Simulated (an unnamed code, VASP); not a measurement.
## Two plane-wave programs on AlH3

```
CELL_PARAMETERS angstrom
-3.21262 3.21262 1.75373
3.21262 -3.21262 1.75373
3.21262 3.21262 -1.75373
ATOMIC_POSITIONS crystal
Al 0.00000 0.00000 0.00000
Al 0.75000 0.25000 0.50000
H 0.50000 0.50000 0.00000
H 0.87500 0.62500 0.75000
H 0.87500 0.12500 0.25000
H 0.87500 0.12500 0.75000
H 0.37500 0.12500 0.25000
H 0.25000 0.75000 0.50000
```

Alike in both runs: task single point; functional PBE; k mesh 6 × 6 × 6; occupations gaussian, width 0.1 eV; no spin polarisation.

|  | VASP | unnamed code |
| --- | --- | --- |
| version | VASP 6.6.1 | unnamed code |
| potentials or method | VASP PAW PBE potentials, release 64 (Al, H), cutoff 520 eV | scalar-relativistic, plane waves, PAW |
| valence electrons in the cell | 12 | 12 |

```tsv
	VASP	unnamed code	unnamed code less VASP
gap on the k mesh at the Fermi level (eV)	1.37	1.38	+0.012
least direct gap on the mesh (eV)	2.63	2.64	+0.007
pressure (GPa)	5.8	6.0	+0.20
traceless stress, the component that is largest in VASP (GPa)	-8.13	-8.16	-0.025
```

Cost of the runs:

- unnamed code: 1.5 s of wall time on 1 thread of an Arm Neoverse V2, started by `dft run input.yaml --threads 1 --pin off --max-ram 2048MiB --backend cpu --events-out ev --progress --plain --runs-dir out`.

Each run was timed once on a shared host, so it is rough. A time includes anything else that the run computed. The unnamed code was a development build. These times show the scale of the cost.
